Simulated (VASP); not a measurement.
# MoSeS in VASP: notebook, part 2 of 2

VASP 6.6.1.

### Step 3. Single point, PBE, non-collinear spin, zero start, spin-orbit coupling

Contents of INCAR:

```
ALGO = Normal
DIPOL = 0.5 0.5 0.297
EDIFF = 1E-6
ENCUT = 400
GGA = PE
GGA_COMPAT = F
IDIPOL = 3
ISIF = 2
ISMEAR = -1
LASPH = T
LCHARG = F
LDIPOL = T
LMAXMIX = 4
LNONCOLLINEAR = T
LORBIT = 11
LORBMOM = T
LREAL = F
LSORBIT = T
LWAVE = F
MAGMOM = 0 0 0 0 0 0 0 0 0
NBANDS = 39
NELM = 200
NELMDL = -8
PREC = Accurate
SIGMA = 0.02
```

Contents of KPOINTS:

```
k-points
0
Gamma
  12 12 1
```

Contents of POSCAR:

```
MoSeS
1.0
    3.2525386376      0.0000000000      0.0000000000
   -1.6262693188      2.8167810870      0.0000000000
    0.0000000000      0.0000000000     30.2913619384
Mo S Se
1 1 1
Direct
    0.0000000000      0.0000000000      0.2996197720
    0.3333333333      0.6666666667      0.3495396330
    0.6666666667      0.3333333333      0.2421838122
```

Potentials or basis: VASP PAW PBE potentials, release 64 (Mo_sv, S, Se).

Started as:

```bash
$ cat potpaw_PBE.64/Mo_sv/POTCAR potpaw_PBE.64/S/POTCAR potpaw_PBE.64/Se/POTCAR > POTCAR
$ mpirun -np 1 vasp_ncl > vasp.out
```

OUTCAR:

```text
EDIFF = 1E-6
   ENCUT = 400
   GGA = PE
   ISIF = 2
   ISMEAR = -1
   LASPH = T
   LNONCOLLINEAR = T
   LORBIT = 11
   LREAL = F
   LSORBIT = T
   NELM = 200
   NELMDL = -8
   PREC = Accurate

 ion  position               nearest neighbor table
   1  0.000  0.000  0.300-   2 2.41   2 2.41   2 2.41   3 2.56   3 2.56   3 2.56
   2  0.333  0.667  0.350-   1 2.41   1 2.41   1 2.41
   3  0.667  0.333  0.242-   1 2.56   1 2.56   1 2.56

  LATTYP: Found a hexagonal cell.
 ALAT       =     3.2525386376
 C/A-ratio  =     9.3131443815

  Lattice vectors:

 A1 = (   3.2525386376,   0.0000000000,   0.0000000000)
 A2 = (  -1.6262693188,   2.8167810870,   0.0000000000)
 A3 = (   0.0000000000,   0.0000000000,  30.2913619384)

Analysis of symmetry for initial positions (statically):
=====================================================================
 Subroutine PRICEL returns:
 Original cell was already a primitive cell.

 Routine SETGRP: Setting up the symmetry group for a
 hexagonal supercell.

 Subroutine GETGRP returns: Found  6 space group operations
 (whereof  6 operations were pure point group operations)
 out of a pool of 24 trial point group operations.

The static configuration has the point symmetry C_3v.

Analysis of symmetry for dynamics (positions and initial velocities):
=====================================================================
 Subroutine PRICEL returns:
 Original cell was already a primitive cell.

 Routine SETGRP: Setting up the symmetry group for a
 hexagonal supercell.

 Subroutine GETGRP returns: Found  6 space group operations
 (whereof  6 operations were pure point group operations)
 out of a pool of 24 trial point group operations.

The dynamic configuration has the point symmetry C_3v.

Analysis of structural, dynamic, and magnetic symmetry:
=====================================================================
 Subroutine PRICEL returns:
 Original cell was already a primitive cell.

 Routine SETGRP: Setting up the symmetry group for a
 hexagonal supercell.

[... 1200 lines left out ...]
 ----------------------------------------
            0.000  -0.000  -0.000

 orbital moment (y)

 # of ion     p       d       tot
 ----------------------------------------
  1         0.000   0.000   0.000
  2         0.000   0.000   0.000
  3        -0.000   0.000   0.000
 ----------------------------------------
            0.000   0.000   0.000

 orbital moment (z)

 # of ion     p       d       tot
 ----------------------------------------
  1         0.000   0.000   0.000
  2         0.000   0.000   0.000
  3         0.000  -0.000  -0.000
 ----------------------------------------
            0.000  -0.000  -0.000

 Spin-Orbit-Coupling matrix elements

 Ion:    1  E_soc:     -0.1987821
 l=   1
     0.0000000    -0.0296215    -0.0294786
    -0.0296215     0.0000000    -0.0296215
    -0.0294786    -0.0296215     0.0000000
 l=   2
     0.0000000    -0.0005809     0.0000000    -0.0005809    -0.0032585
    -0.0005809     0.0000000    -0.0022502    -0.0005871    -0.0005809
     0.0000000    -0.0022502     0.0000000    -0.0022502     0.0000000
    -0.0005809    -0.0005871    -0.0022502     0.0000000    -0.0005809
    -0.0032585    -0.0005809     0.0000000    -0.0005809     0.0000000
 l=   3
     0.0000000     0.0000000     0.0000000     0.0000000     0.0000000     0.0000000     0.0000000
     0.0000000     0.0000000     0.0000000     0.0000000     0.0000000     0.0000000     0.0000000
     0.0000000     0.0000000     0.0000000     0.0000000     0.0000000     0.0000000     0.0000000
     0.0000000     0.0000000     0.0000000     0.0000000     0.0000000     0.0000000     0.0000000
[... 29 lines left out ...]
 l=   2
     0.0000000    -0.0000002     0.0000000    -0.0000002    -0.0000011
    -0.0000002     0.0000000    -0.0000011     0.0000055    -0.0000002
     0.0000000    -0.0000011     0.0000000    -0.0000011     0.0000000
    -0.0000002     0.0000055    -0.0000011     0.0000000    -0.0000002
    -0.0000011    -0.0000002     0.0000000    -0.0000002     0.0000000
 l=   3
     0.0000000     0.0000000     0.0000000     0.0000000     0.0000000     0.0000000     0.0000000
     0.0000000     0.0000000     0.0000000     0.0000000     0.0000000     0.0000000     0.0000000
     0.0000000     0.0000000     0.0000000     0.0000000     0.0000000     0.0000000     0.0000000
     0.0000000     0.0000000     0.0000000     0.0000000     0.0000000     0.0000000     0.0000000
     0.0000000     0.0000000     0.0000000     0.0000000     0.0000000     0.0000000     0.0000000
     0.0000000     0.0000000     0.0000000     0.0000000     0.0000000     0.0000000     0.0000000
     0.0000000     0.0000000     0.0000000     0.0000000     0.0000000     0.0000000     0.0000000

 total charge

# of ion       s       p       d       tot
------------------------------------------
    1        2.281   6.198   3.904  12.383
    2        1.362   2.329   0.000   3.691
    3        1.483   2.298   0.062   3.843
--------------------------------------------------
tot          5.126  10.825   3.966  19.917

 magnetization (x)

# of ion       s       p       d       tot
------------------------------------------
    1        0.000   0.000   0.000   0.000
    2        0.000   0.000   0.000   0.000
    3        0.000   0.000   0.000   0.000
--------------------------------------------------
tot          0.000   0.000   0.000   0.000

 magnetization (y)

# of ion       s       p       d       tot
------------------------------------------
    1        0.000   0.000   0.000   0.000
    2        0.000   0.000   0.000   0.000
    3        0.000   0.000   0.000   0.000
--------------------------------------------------
tot          0.000   0.000   0.000   0.000

 magnetization (z)

# of ion       s       p       d       tot
------------------------------------------
    1        0.000  -0.000   0.000   0.000
    2        0.000   0.000   0.000   0.000
    3       -0.000   0.000  -0.000   0.000
--------------------------------------------------
tot         -0.000   0.000   0.000   0.000
```

OSZICAR:

```text
N       E                     dE             d eps       ncg     rms          rms(c)
DAV:   1     0.184485136929E+03    0.18449E+03   -0.10813E+04  3074   0.812E+02
DAV:   2    -0.241853903290E+01   -0.18690E+03   -0.17998E+03  3371   0.217E+02
DAV:   3    -0.211730307012E+02   -0.18754E+02   -0.18535E+02  3165   0.639E+01
[... 21 lines left out ...]
DAV:  25    -0.202651163326E+02   -0.49778E-05   -0.84553E-08  2119   0.101E-03    0.362E-04
DAV:  26    -0.202651201141E+02   -0.37815E-05   -0.75851E-08  2114   0.790E-04    0.299E-04
DAV:  27    -0.202651218783E+02   -0.17642E-05   -0.24278E-08  1954   0.638E-04    0.199E-04
DAV:  28    -0.202651241656E+02   -0.22874E-05   -0.60485E-08  2026   0.708E-04    0.245E-04
DAV:  29    -0.202651244270E+02   -0.26138E-06   -0.41216E-09  1900   0.271E-04
   1 F= -.20265124E+02 E0= -.20264651E+02  d E =-.946617E-03  mag=    -0.0000    -0.0000     0.0000
```

Wall time 12 min (1 thread of Intel Xeon 6975P-C (Granite Rapids), shared host); peak memory 1 GiB.

Results:

```yaml
Free_energy: -20.2651 eV
Largest_force: 0.367 eV/Å
Net_moment: 0.00 μB per cell
Valence_electrons_inside_the_program's_atomic_spheres: Mo 12.38; S 3.69; Se 3.84
```

Forces on the atoms (eV/Å):
```
Mo   0.000  0.000  0.118
S    0.000  0.000  0.249
Se   0.000  0.000 -0.367
```

Moments on the atoms (μB; x, y, z):
```
Mo  0.00 0.00 0.00
S   0.00 0.00 0.00
Se  0.00 0.00 0.00
```
